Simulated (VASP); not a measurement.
Runs of VASP 6.6.1 on Rh. The structure is that of space group P6_3/mmc (No. 194), or close to it. The cells are those of the table. This isn't the form of Rh at room conditions, which is fcc.

```tsv
cell	gap on the mesh (eV)	pressure (GPa)
a = 2.595, b = 2.595, c = 9.193 Å, angles 90.0, 90.0, 120.0°, 4 atoms	none	(a)
a = 2.702, b = 2.702, c = 8.495 Å, angles 90.0, 90.0, 120.0°, 4 atoms	none	(b)
a = 2.756, b = 2.756, c = 9.426 Å, angles 90.0, 90.0, 120.0°, 4 atoms	none	-27.5
a = 2.729, b = 2.729, c = 9.426 Å, angles 90.0, 90.0, 120.0°, 4 atoms	none	-24.4
a = 2.756, b = 2.756, c = 8.262 Å, angles 90.0, 90.0, 120.0°, 4 atoms	none	1.4
a = 2.676, b = 2.676, c = 8.728 Å, angles 90.0, 90.0, 120.0°, 4 atoms	none	0.0
a = 2.756, b = 2.756, c = 9.193 Å, angles 90.0, 90.0, 120.0°, 4 atoms	none	-24.4
a = 2.622, b = 2.622, c = 8.960 Å, angles 90.0, 90.0, 120.0°, 4 atoms	none	5.0
a = 2.729, b = 2.729, c = 8.262 Å, angles 90.0, 90.0, 120.0°, 4 atoms	none	6.8
```

Alike in all rows: task single point; level PBEsol; potentials or basis VASP PAW PBE potentials, release 64 (Rh_pv); no spin polarisation; k mesh 18 × 18 × 6; cutoff (eV) 520; smearing gaussian 0.15 eV.

Task: Estimate the missing entries.

Result: (a) 5.3; (b) 2.7.

Caveats: the PAW data sets were made with another functional, which shifts forces and pressure a little; the stress differs along the axes, from -16 to 16 GPa (at least some runs); the stress differs along the axes, from -2 to 12 GPa (at least some runs); the stress differs along the axes, from -34 to -24 GPa (at least some runs); the stress differs along the axes, from -33 to -20 GPa (at least some runs); the stress differs along the axes, from -8 to 20 GPa (at least some runs); the stress differs along the axes, from -28 to -23 GPa (at least some runs).

A k mesh can miss the band edges, and the runs leave out spin-orbit coupling on Rh.

A gap of «none» marks levels without a gap at the run's occupations.

Cost: 9 timed runs behind this (PBEsol single point; inputs of 4 atoms) needed 2 to 6.6 min of wall time each (median 4.1 min), on one MPI rank of Intel Xeon 6975P-C (Granite Rapids) or Intel Xeon Platinum 8259CL (Skylake/Cascade Lake). Launch command: `mpirun -np 1 vasp_std > vasp.out`. The hosts were shared with other jobs, which can slow a run.
